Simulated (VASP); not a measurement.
# AlCl (Pm-3m) in VASP: single point with r2SCAN

Aim: the single point of AlCl with r2SCAN.

Everything below comes from runs of VASP 6.6.1. Logs are shortened: lines on timing, memory, paths and dates and some standing lists are left out, and cuts for length are marked.

## Step 1: The cell of the first run

The structure is cubic, space group Pm-3m (No. 221). The conventional cell has a = 3.659 Å, b = 3.659 Å, c = 3.659 Å, α = 90.00°, β = 90.00°, γ = 90.00°. Al (site symmetry m-3m) has 8 Cl at 3.17 Å and 6 Al at 3.66 Å within 4.2 Å. Cl (site symmetry m-3m) has 8 Al at 3.17 Å and 6 Cl at 3.66 Å within 4.2 Å.

## Step 2: Single point, r2SCAN

POSCAR reads:

```
AlCl
1.0
    3.6585299502      0.0000000000      0.0000000000
    0.0000000000      3.6585299502      0.0000000000
    0.0000000000      0.0000000000      3.6585299502
Al Cl
1 1
Direct
    0.0000000000      0.0000000000      0.0000000000
    0.5000000000      0.5000000000      0.5000000000
```

INCAR.step1 reads:

```
PREC     = Accurate       # precision mode
ENCUT    = 550            # plane-wave cutoff, eV
ISMEAR   = 0              # smearing method
SIGMA    = 0.1578         # smearing width, eV
LREAL    = F              # projectors in reciprocal space
LASPH    = T              # aspherical terms in the spheres
NELM     = 120            # most SCF steps
NBANDS   = 12             # bands
GGA      = PE             # functional
ALGO     = Normal         # electronic algorithm
EDIFF    = 1E-5           # SCF threshold, eV
LWAVE    = T              # write WAVECAR
LCHARG   = F              # write CHGCAR
GGA_COMPAT= F
```

INCAR.step2 reads:

```
PREC     = Accurate       # precision mode
ENCUT    = 550            # plane-wave cutoff, eV
EDIFF    = 1E-6           # SCF threshold, eV
ISMEAR   = 0              # smearing method
SIGMA    = 0.1578         # smearing width, eV
LREAL    = F              # projectors in reciprocal space
LASPH    = T              # aspherical terms in the spheres
NELM     = 120            # most SCF steps
ALGO     = Normal         # electronic algorithm
ISIF     = 2              # what is computed and relaxed
LWAVE    = F              # write WAVECAR
LCHARG   = F              # write CHGCAR
METAGGA  = R2SCAN         # meta-GGA
LMIXTAU  = T            
NBANDS   = 12             # bands
ISTART   = 1            
GGA_COMPAT= F
```

KPOINTS reads:

```
regular mesh
0
Gamma
  5 5 5
```

Potentials or basis: VASP PAW PBE potentials, release 64 (Al, Cl).

Started as:

```
cat potpaw_PBE.64/Al/POTCAR potpaw_PBE.64/Cl/POTCAR > POTCAR
cp INCAR.step1 INCAR
mpirun -np 1 vasp_std > vasp.out
cp INCAR.step2 INCAR
mpirun -np 1 vasp_std > vasp.out
```

OUTCAR:

```text
PREC = Accurate
   ENCUT = 550
   EDIFF = 1E-6
   ISMEAR = 0
   LREAL = F
   LASPH = T
   NELM = 120
   ISIF = 2
   METAGGA = R2SCAN
   ISTART = 1

 ion  position               nearest neighbor table
   1  0.000  0.000  0.000-
   2  0.500  0.500  0.500-

  LATTYP: Found a simple cubic cell.
 ALAT       =     3.6585299502

  Lattice vectors:

 A1 = (   3.6585299502,   0.0000000000,   0.0000000000)
 A2 = (   0.0000000000,   3.6585299502,   0.0000000000)
 A3 = (   0.0000000000,   0.0000000000,   3.6585299502)

Analysis of symmetry for initial positions (statically):
=====================================================================
 Subroutine PRICEL returns:
 Original cell was already a primitive cell.

 Routine SETGRP: Setting up the symmetry group for a
 simple cubic supercell.

 Subroutine GETGRP returns: Found 48 space group operations
 (whereof 48 operations were pure point group operations)
 out of a pool of 48 trial point group operations.

The static configuration has the point symmetry O_h .

Analysis of symmetry for dynamics (positions and initial velocities):
=====================================================================
 Subroutine PRICEL returns:
 Original cell was already a primitive cell.

 Routine SETGRP: Setting up the symmetry group for a
 simple cubic supercell.

 Subroutine GETGRP returns: Found 48 space group operations
 (whereof 48 operations were pure point group operations)
 out of a pool of 48 trial point group operations.

The dynamic configuration has the point symmetry O_h .

 Subroutine INISYM returns: Found 48 space group operations
 (whereof 48 operations are pure point group operations),
 and found     1 'primitive' translations

----------------------------------------------------------------------------------------

                                     Primitive cell

  volume of cell :      48.9688

  direct lattice vectors                    reciprocal lattice vectors
     3.658529950  0.000000000  0.000000000     0.273333829  0.000000000  0.000000000
     0.000000000  3.658529950  0.000000000     0.000000000  0.273333829  0.000000000
     0.000000000  0.000000000  3.658529950     0.000000000  0.000000000  0.273333829

  length of vectors
     3.658529950  3.658529950  3.658529950     0.273333829  0.273333829  0.273333829

  position of ions in fractional coordinates (direct lattice)
     0.000000000  0.000000000  0.000000000
     0.500000000  0.500000000  0.500000000

  ion indices of the primitive-cell ions
   primitive index   ion index
                 1           1
                 2           2

----------------------------------------------------------------------------------------

 KPOINTS: regular mesh

Automatic generation of k-mesh.
 Grid dimensions read from file:
 generate k-points for:    5    5    5

 Generating k-lattice:

  Cartesian coordinates                     Fractional coordinates (reciprocal lattice)
     0.054666766  0.000000000  0.000000000     0.200000000  0.000000000  0.000000000
     0.000000000  0.054666766  0.000000000     0.000000000  0.200000000  0.000000000
     0.000000000  0.000000000  0.054666766     0.000000000  0.000000000  0.200000000

  Length of vectors
     0.054666766  0.054666766  0.054666766

  Shift w.r.t. Gamma in fractional coordinates (k-lattice)
     0.000000000  0.000000000  0.000000000

 Subroutine IBZKPT returns following result:
 ===========================================

 Found     10 irreducible k-points:

 Following reciprocal coordinates:
            Coordinates               Weight
  0.000000  0.000000  0.000000      1.000000
  0.200000  0.000000  0.000000      6.000000
  0.400000  0.000000  0.000000      6.000000
  0.200000  0.200000  0.000000     12.000000
  0.400000  0.200000  0.000000     24.000000
  0.400000  0.400000  0.000000     12.000000
  0.200000  0.200000  0.200000      8.000000
  0.400000  0.200000  0.200000     24.000000
  0.400000  0.400000  0.200000     24.000000
  0.400000  0.400000  0.400000      8.000000
   k-points           NKPTS =     10   k-points in BZ     NKDIM =     10   number of bands    NBANDS=     12
   number of dos      NEDOS =    301   number of ions     NIONS =      2
   total plane-waves  NPLWV =  21952
   dimension x,y,z NGX =    28 NGY =   28 NGZ =   28
   dimension x,y,z NGXF=    56 NGYF=   56 NGZF=   56
   ions per type =               1   1
   NGX,Y,Z   is equivalent  to a cutoff of  12.72, 12.72, 12.72 a.u.
   NGXF,Y,Z  is equivalent  to a cutoff of  25.45, 25.45, 25.45 a.u.
 SYSTEM =  unknown system
   PREC   = accura    normal or accurate (medium, high low for compatibility)
   ISTART =      1    job   : 0-new  1-cont  2-samecut
   ICHARG =      0    charge: 1-file 2-atom 10-const
   ISPIN  =      1    spin polarized calculation?
   LNONCOLLINEAR =      F non collinear calculations
   LSORBIT =      F    spin-orbit coupling
   LASPH  =      T    aspherical Exc in radial PAW
   ENCUT  =  550.0 eV  40.42 Ry    6.36 a.u.   7.00  7.00  7.00*2*pi/ulx,y,z
   NELM   =    120;   NELMIN=  2; NELMDL=  0     # of ELM steps
   EDIFF  = 0.1E-05   stopping-criterion for ELM
   LREAL  =      F    real-space projection
   EDIFFG = 0.1E-04   stopping-criterion for IOM
   NSW    =      0    number of steps for IOM
   IBRION =     -1    ionic relax: 0-MD 1-quasi-New 2-CG
   NFREE  =      0    steps in history (QN), initial steepest desc. (CG)
   ISIF   =      2    stress and relaxation
   ISYM   =      2    0-nonsym 1-usesym 2-fastsym
   POTIM  = 0.5000    time-step for ionic-motion
   TEBEG  =    0.0;   TEEND  =   0.0 temperature during run
   PSTRESS=    0.0 pullay stress
   NELECT =      10.0000    total number of electrons
   NUPDOWN=      -1.0000    fix difference up-down
   EMIN   =  10.00;   EMAX   =-10.00  energy-range for DOS
   EFERMI =   0.00;   METHOD = LEGACY
   ISMEAR =     0;   SIGMA  =   0.16  broadening in eV -4-tet -1-fermi 0-gaus
   EFERMI_NEDOS =   21; number of points for ismear=-14 and -15
   IALGO  =     38    algorithm
   IMIX   =      4    mixing-type and parameters
     AMIX     =   0.40;   BMIX     =  1.00
     AMIX_MAG =   1.60;   BMIX_MAG =  1.00
  volume/ion in A,a.u.               =      24.48       165.23
  Fermi-wavevector in a.u.,A,eV,Ry     =   0.964054  1.821799 12.645267  0.929401
  Thomas-Fermi vector in A             =   2.093653
   LORBIT       =      0    0 simple, 1 ext, 2 COOP (PROOUT), +10 PAW based schemes
   METAGGA = R2SCAN    functional components
   LHFCALC =     F    Hartree Fock is set to
   AEXX    =    0.0000 exact exchange contribution
   IVDW    =     0    specifies the selected vdW correction
   LEPSILON=     F    determine dielectric tensor
   LRPA    =     F    only Hartree local field effects (RPA)
 non-spin polarized calculation
 Gauss-broadening in eV      SIGMA  =   0.16
  energy-cutoff  :      550.00
  volume of cell :       48.97
 maximum number of plane-waves:      1445
 NGX is ok and might be reduce to    28

 number of electron       9.9999997 magnetization

 Free energy of the ion-electron system (eV)
  ---------------------------------------------------
  ext. energy  EPLUGINS =         0.00000000
  ---------------------------------------------------
  free energy    TOTEN  =       -13.19969686 eV

  energy without entropy =      -13.19969686  energy(sigma->0) =      -13.19969686

 E-fermi :   3.5816     XC(G=0):  -9.1308

 val. band max:        2.8190265859   @ k =   0.4000   0.0000   0.0000
 cond. band min:       4.7693535931   @ k =   0.4000   0.4000   0.4000
 fundamental gap:      1.9503270072
 Fermi energy:         3.5815646135

 k-point     1 :       0.0000    0.0000    0.0000
  band No.  band energies     occupation
      1     -12.8682      2.00000
      2      -0.6997      2.00000
      3       0.1616      2.00000
      4       0.1616      2.00000
      5       0.1616      2.00000
      6       8.8075      0.00000
      7       8.8075      0.00000
      8       9.7989      0.00000
      9       9.7989      0.00000
     10       9.7989      0.00000
     11      15.6886      0.00000
     12      15.6886      0.00000

 k-point     2 :       0.2000    0.0000    0.0000
  band No.  band energies     occupation
      1     -12.7653      2.00000
      2      -1.9234      2.00000
      3       0.2824      2.00000
      4       0.2824      2.00000
      5       1.2697      2.00000
      6       7.2716      0.00000
      7       9.2557      0.00000
      8       9.3024      0.00000
      9       9.3024      0.00000
     10      11.5882      0.00000
     11      15.6837      0.00000
     12      15.6837      0.00000

 k-point     3 :       0.4000    0.0000    0.0000
  band No.  band energies     occupation
      1     -12.5869      2.00000
      2      -3.0354      2.00000
      3       0.4956      2.00000
      4       0.4956      2.00000
      5       2.8190      2.00000
      6       4.9959      0.00000
      7       8.5243      0.00000
      8       8.5243      0.00000
      9      10.5875      0.00000
     10      12.8359      0.00000
     11      15.0863      0.00000
     12      16.1768      0.00000
[... 76 lines left out ...]
 k-point     9 :       0.4000    0.4000    0.2000
  band No.  band energies     occupation
      1     -12.2901      2.00000
      2      -1.6756      2.00000
      3      -1.2670      2.00000
      4       0.0512      2.00000
      5       1.5514      2.00000
      6       5.8095      0.00000
      7       6.2012      0.00000
      8       8.0519      0.00000
      9      11.6331      0.00000
     10      13.3938      0.00000
     11      13.4806      0.00000
     12      16.3580      0.00000

 k-point    10 :       0.4000    0.4000    0.4000
  band No.  band energies     occupation
      1     -12.1683      2.00000
      2      -1.1046      2.00000
      3      -0.8193      2.00000
      4      -0.8193      2.00000
      5       1.9659      2.00000
      6       4.7694      0.00000
      7       4.7694      0.00000
      8       6.0566      0.00000
      9      13.3742      0.00000
     10      14.2630      0.00000
     11      14.2630      0.00000
     12      19.7900      0.00000

------------------------ aborting loop because EDIFF is reached ----------------------------------------

  FORCE on cell =-STRESS in cart. coord.  units (eV):
  Direction    XX          YY          ZZ          XY          YZ          ZX
  --------------------------------------------------------------------------------------
  -------------------------------------------------------------------------------------
  Total       -0.0142992     -0.0142992     -0.0142992     -0.0000000     -0.0000000     -0.0000000
  in kB       -0.4678441     -0.4678441     -0.4678441     -0.0000000     -0.0000000     -0.0000000
  external PRESSURE =      -0.4678441 kB  Pullay stress =       0.0000000 kB

 VOLUME and BASIS-vectors are now :
 -----------------------------------------------------------------------------
  energy-cutoff  :      550.00
  volume of cell :       48.97
      direct lattice vectors                 reciprocal lattice vectors
     3.658529950  0.000000000  0.000000000     0.273333829  0.000000000  0.000000000
     0.000000000  3.658529950  0.000000000     0.000000000  0.273333829  0.000000000
     0.000000000  0.000000000  3.658529950     0.000000000  0.000000000  0.273333829

 POSITION                                       TOTAL-FORCE (eV/Angst)
 -----------------------------------------------------------------------------------
      0.00000      0.00000      0.00000         0.000000      0.000000      0.000000
      1.82926      1.82926      1.82926         0.000000      0.000000      0.000000
 -----------------------------------------------------------------------------------
    total drift:                                0.000000      0.000000      0.000000

  FREE ENERGIE OF THE ION-ELECTRON SYSTEM (eV)
  ---------------------------------------------------
  free  energy   TOTEN  =       -13.1996968573 eV

  energy  without entropy=      -13.1996968573  energy(sigma->0) =      -13.19969686
```

Wall time 26 s (1 thread of Intel Xeon (Emerald Rapids), shared host); peak memory 0.16 GiB.

Results:

```
Free energy            : -13.1997 eV
Pressure               : 0.0 GPa
Band gap on the k mesh : 1.95 eV (least direct gap 2.18 eV)
```

Caveat: the PAW data sets were made with another functional, which shifts forces and pressure a little; an odd mesh through Γ misses points on the zone boundary, where band edges can lie.
